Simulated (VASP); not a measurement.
# Ga2SnO2 (P-3m1) in VASP: notebook, part 2 of 2

VASP 6.6.1. Earlier steps stand in the parts before.

### 3 Relaxation of cell and atoms, PBE

This run uses another cell than the first one, of 15.94 Å³/atom.

File INCAR:

```
SYSTEM = Ga2SnO2
  PREC = Accurate
  ENCUT = 600
  EDIFF = 1E-7
  ISMEAR = 0
  SIGMA = 0.15
  LREAL = .FALSE.
  LASPH = .TRUE.
  NELM = 60
  ALGO = Normal
  ISIF = 3
  LWAVE = .FALSE.
  LCHARG = .FALSE.
  GGA = PE
  IBRION = 2
  NSW = 36
  EDIFFG = -0.08
```

File KPOINTS:

```
Automatic mesh
0
G
  4 4 2
  0 0 0
```

File POSCAR:

```
Ga2SnO2
1.0
    3.6000000000      0.0000000000      0.0000000000
   -1.8000000000      3.1176914500      0.0000000000
    0.0000000000      0.0000000000      7.1000000000
Ga Sn O
2 1 2
Direct
    0.3333333300      0.6666666700      0.2900000000
    0.6666666700      0.3333333300      0.7100000000
    0.0000000000      0.0000000000      0.0000000000
    0.6666666700      0.3333333300      0.3700000000
    0.3333333300      0.6666666700      0.6300000000
```

Potentials or basis: VASP PAW PBE potentials, release 64 (Ga_d, Sn_d, O).

Command:

```console
cat potpaw_PBE.64/Ga_d/POTCAR potpaw_PBE.64/Sn_d/POTCAR potpaw_PBE.64/O/POTCAR > POTCAR
mpirun -np 1 vasp_std > vasp.out
```

OUTCAR:

```text
SYSTEM = Ga2SnO2
   PREC = Accurate
   ENCUT = 600
   EDIFF = 1E-7
   ISMEAR = 0
   LREAL = .FALSE.
   LASPH = .TRUE.
   NELM = 60
   ISIF = 3
   GGA = PE
   IBRION = 2
   NSW = 36
   EDIFFG = -0.08

 ion  position               nearest neighbor table
   1  0.333  0.667  0.290-   4 2.15   4 2.15   4 2.15   5 2.41   3 2.93   3 2.93   3 2.93
   2  0.667  0.333  0.710-   5 2.15   5 2.15   5 2.15   4 2.41   3 2.93   3 2.93   3 2.93
   3  0.000  0.000  0.000-   1 2.93   2 2.93   1 2.93   2 2.93   2 2.93   1 2.93
   4  0.667  0.333  0.370-   1 2.15   1 2.15   1 2.15   2 2.41
   5  0.333  0.667  0.630-   2 2.15   2 2.15   2 2.15   1 2.41

  LATTYP: Found a hexagonal cell.
 ALAT       =     3.6000000000
 C/A-ratio  =     1.9722222222

  Lattice vectors:

 A1 = (   3.6000000000,   0.0000000000,   0.0000000000)
 A2 = (  -1.8000000000,   3.1176914500,   0.0000000000)
 A3 = (   0.0000000000,   0.0000000000,   7.1000000000)

Analysis of symmetry for initial positions (statically):
=====================================================================
 Subroutine PRICEL returns:
 Original cell was already a primitive cell.

 Routine SETGRP: Setting up the symmetry group for a
 hexagonal supercell.

 Subroutine GETGRP returns: Found 12 space group operations
 (whereof 12 operations were pure point group operations)
 out of a pool of 24 trial point group operations.

The static configuration has the point symmetry D_3d.

Analysis of symmetry for dynamics (positions and initial velocities):
=====================================================================
 Subroutine PRICEL returns:
 Original cell was already a primitive cell.

 Routine SETGRP: Setting up the symmetry group for a
 hexagonal supercell.

 Subroutine GETGRP returns: Found 12 space group operations
 (whereof 12 operations were pure point group operations)
 out of a pool of 24 trial point group operations.

The dynamic configuration has the point symmetry D_3d.

 Subroutine INISYM returns: Found 12 space group operations
 (whereof 12 operations are pure point group operations),
 and found     1 'primitive' translations

----------------------------------------------------------------------------------------

                                     Primitive cell

  volume of cell :      79.6882

  direct lattice vectors                    reciprocal lattice vectors
     3.600000000  0.000000000  0.000000000     0.277777778  0.160375075  0.000000000
    -1.800000000  3.117691450  0.000000000     0.000000000  0.320750150  0.000000000
     0.000000000  0.000000000  7.100000000     0.000000000  0.000000000  0.140845070

  length of vectors
     3.600000000  3.599999997  7.100000000     0.320750150  0.320750150  0.140845070

  position of ions in fractional coordinates (direct lattice)
     0.333333330  0.666666670  0.290000000
     0.666666670  0.333333330  0.710000000
     0.000000000  0.000000000  0.000000000
     0.666666670  0.333333330  0.370000000
     0.333333330  0.666666670  0.630000000

  ion indices of the primitive-cell ions
   primitive index   ion index
                 1           1
                 2           2
                 3           3
                 4           4
                 5           5

[... 31 lines left out ...]
  0.250000  0.250000  0.000000      6.000000
  0.000000  0.000000  0.500000      1.000000
  0.250000 -0.000000  0.500000      6.000000
  0.500000 -0.000000  0.500000      3.000000
  0.250000  0.250000  0.500000      6.000000
   k-points           NKPTS =      8   k-points in BZ     NKDIM =      8   number of bands    NBANDS=     31
   number of dos      NEDOS =    301   number of ions     NIONS =      5
   total plane-waves  NPLWV =  54000
   dimension x,y,z NGX =    30 NGY =   30 NGZ =   60
   dimension x,y,z NGXF=    60 NGYF=   60 NGZF=  120
   ions per type =               2   1   2
   NGX,Y,Z   is equivalent  to a cutoff of  13.85, 13.85, 14.05 a.u.
   NGXF,Y,Z  is equivalent  to a cutoff of  27.71, 27.71, 28.10 a.u.
 SYSTEM =  Ga2SnO2
   PREC   = accura    normal or accurate (medium, high low for compatibility)
   ISTART =      0    job   : 0-new  1-cont  2-samecut
   ICHARG =      2    charge: 1-file 2-atom 10-const
   ISPIN  =      1    spin polarized calculation?
   LNONCOLLINEAR =      F non collinear calculations
   LSORBIT =      F    spin-orbit coupling
   LASPH  =      T    aspherical Exc in radial PAW
   ENCUT  =  600.0 eV  44.10 Ry    6.64 a.u.   7.19  7.19 14.18*2*pi/ulx,y,z
   NELM   =     60;   NELMIN=  2; NELMDL= -5     # of ELM steps
   EDIFF  = 0.1E-06   stopping-criterion for ELM
   LREAL  =      F    real-space projection
   EDIFFG = -.8E-01   stopping-criterion for IOM
   NSW    =     36    number of steps for IOM
   IBRION =      2    ionic relax: 0-MD 1-quasi-New 2-CG
   NFREE  =      1    steps in history (QN), initial steepest desc. (CG)
   ISIF   =      3    stress and relaxation
   ISYM   =      2    0-nonsym 1-usesym 2-fastsym
   POTIM  = 0.5000    time-step for ionic-motion
   TEBEG  =    0.0;   TEEND  =   0.0 temperature during run
   PSTRESS=    0.0 pullay stress
   NELECT =      52.0000    total number of electrons
   NUPDOWN=      -1.0000    fix difference up-down
   EMIN   =  10.00;   EMAX   =-10.00  energy-range for DOS
   EFERMI =   0.00;   METHOD = LEGACY
   ISMEAR =     0;   SIGMA  =   0.15  broadening in eV -4-tet -1-fermi 0-gaus
   EFERMI_NEDOS =   21; number of points for ismear=-14 and -15
   IALGO  =     38    algorithm
   IMIX   =      4    mixing-type and parameters
     AMIX     =   0.40;   BMIX     =  1.00
     AMIX_MAG =   1.60;   BMIX_MAG =  1.00
  volume/ion in A,a.u.               =      15.94       107.55
  Fermi-wavevector in a.u.,A,eV,Ry     =   1.419966  2.683347 27.433475  2.016303
  Thomas-Fermi vector in A             =   2.540931
   LORBIT       =      0    0 simple, 1 ext, 2 COOP (PROOUT), +10 PAW based schemes
   GGA     = PE    functional components
   LHFCALC =     F    Hartree Fock is set to
   AEXX    =    0.0000 exact exchange contribution
   IVDW    =     0    specifies the selected vdW correction
   LEPSILON=     F    determine dielectric tensor
   LRPA    =     F    only Hartree local field effects (RPA)
 conjugate gradient relaxation of ions
 non-spin polarized calculation
 Gauss-broadening in eV      SIGMA  =   0.15
  energy-cutoff  :      600.00
  volume of cell :       79.69
 maximum number of plane-waves:      2678
 NGX is ok and might be reduce to    30

--------------------------------------- Ionic step        1  -------------------------------------------

 number of electron      51.9999985 magnetization

 Free energy of the ion-electron system (eV)
  ---------------------------------------------------
  ext. energy  EPLUGINS =         0.00000000
  ---------------------------------------------------
  free energy    TOTEN  =       -23.36821893 eV

  energy without entropy =      -23.35558130  energy(sigma->0) =      -23.36190012

------------------------ aborting loop because EDIFF is reached ----------------------------------------

  FORCE on cell =-STRESS in cart. coord.  units (eV):
  Direction    XX          YY          ZZ          XY          YZ          ZX
  --------------------------------------------------------------------------------------
  -------------------------------------------------------------------------------------
  Total       -3.3385554     -3.3385554     -1.0709795     -0.0000000      0.0000000      0.0000000
  in kB      -67.1235917    -67.1235916    -21.5326635     -0.0000000      0.0000000      0.0000000
  external PRESSURE =     -51.9266156 kB  Pullay stress =       0.0000000 kB
[... 98 lines left out ...]
  FREE ENERGIE OF THE ION-ELECTRON SYSTEM (eV)
  ---------------------------------------------------
  free  energy   TOTEN  =       -23.6493883486 eV

  energy  without entropy=      -23.6067121052  energy(sigma->0) =      -23.62805023

[... ionic steps 4 to 11 ...]

--------------------------------------- Ionic step       12  -------------------------------------------

 number of electron      51.9999994 magnetization

------------------------ aborting loop because EDIFF is reached ----------------------------------------
[... 73 lines left out ...]
--------------------------------------- Ionic step       14  -------------------------------------------

 number of electron      52.0000004 magnetization

 Free energy of the ion-electron system (eV)
  ---------------------------------------------------
  ext. energy  EPLUGINS =         0.00000000
  ---------------------------------------------------
  free energy    TOTEN  =       -24.02129570 eV

  energy without entropy =      -23.97711808  energy(sigma->0) =      -23.99920689

 E-fermi :   6.6487     XC(G=0): -10.9078

 val. band max:        6.6299813153   @ k =   0.2500   0.2500   0.5000
 cond. band min:       6.7283178049   @ k =   0.5000  -0.0000   0.5000
 fundamental gap:      0.0983364896
 Fermi energy:         6.6487178345

 k-point     1 :       0.0000    0.0000    0.0000
  band No.  band energies     occupation
      1     -14.9061      2.00000
      2     -14.9061      2.00000
      3     -14.8545      2.00000
      4     -14.7592      2.00000
      5     -14.7592      2.00000
      6     -14.0034      2.00000
[... 293 lines left out ...]
  FREE ENERGIE OF THE ION-ELECTRON SYSTEM (eV)
  ---------------------------------------------------
  free  energy   TOTEN  =       -24.0212957023 eV

  energy  without entropy=      -23.9771180766  energy(sigma->0) =      -23.99920689

 reached required accuracy - stopping structural energy minimisation
```

Wall time 12 min (1 thread of Intel Xeon 8259CL, shared host); peak memory 0.25 GiB.

What came out:

```yaml
Free_energy: -24.0213 eV
Relaxed_volume: 15.55 Å³/atom
Relaxed_cell: a = 3.352 Å, b = 3.352 Å, c = 7.988 Å, α = 90.00°, β = 90.00°, γ = 120.00°
Space_group_after_relaxing_to_0.1_Å: P-3m1 (No. 164)
Energy_gained_by_relaxing: 130.6 meV/atom
Ionic_steps: 14
Pressure_after_relaxing: -0.5 GPa
Largest_force_after_relaxing: 0.079 eV/Å
Band_gap_on_the_k_mesh: zero (bands 26 and 27 overlap by 0.78 eV)
```

Forces in eV/Å, atoms in the order of the input:
```
Ga   0.000  0.000 -0.079
Ga   0.000  0.000  0.079
Sn   0.000  0.000  0.000
O    0.000  0.000 -0.060
O    0.000  0.000  0.060
```

Step by step:
```tsv
step	energy change (eV)	largest force (eV/Å)	pressure (GPa)	volume (Å³)
1	0.0000	1.6207	-5.19	79.69
2	-0.2778	0.7946	2.35	73.87
3	-0.2812	0.6739	3.50	73.17
4	-0.4252	0.6494	2.02	74.66
5	-0.5528	0.6269	0.78	78.69
6	-0.5594	0.5395	0.73	77.93
7	-0.6015	0.0299	-1.60	79.42
8	-0.6015	0.0263	-1.64	79.45
9	-0.6260	0.2563	0.10	77.52
10	-0.6262	0.2835	0.27	77.34
11	-0.6419	0.1436	0.48	77.07
12	-0.6468	0.2456	0.95	76.77
13	-0.6504	0.1009	-1.46	78.38
14	-0.6531	0.0789	-0.54	77.73
```

Final structure:
```cif
data_structure
_symmetry_space_group_name_H-M 'P 1'
_symmetry_Int_Tables_number 1
_cell_length_a 3.3520
_cell_length_b 3.3520
_cell_length_c 7.9879
_cell_angle_alpha 90.000
_cell_angle_beta 90.000
_cell_angle_gamma 120.000
_cell_volume 77.73
loop_
_atom_site_label
_atom_site_type_symbol
_atom_site_fract_x
_atom_site_fract_y
_atom_site_fract_z
_atom_site_occupancy
Ga1 Ga 0.33333 0.66667 0.32225 1
Ga2 Ga 0.66667 0.33333 0.67775 1
Sn1 Sn 0.00000 0.00000 0.00000 1
O1 O 0.66667 0.33333 0.39009 1
O2 O 0.33333 0.66667 0.60991 1
```

Caveat: the k points lie up to 0.54 Å⁻¹ apart in the final cell, too coarse for converged energies and pressures of a metal; spin-orbit coupling is left out, which moves the levels of the heavy elements; the relaxation stopped at a loose force limit of 0.08 eV/Å, so its end isn't a converged minimum.

The gap in the log of VASP goes by the Fermi energy; the results here count the filled bands.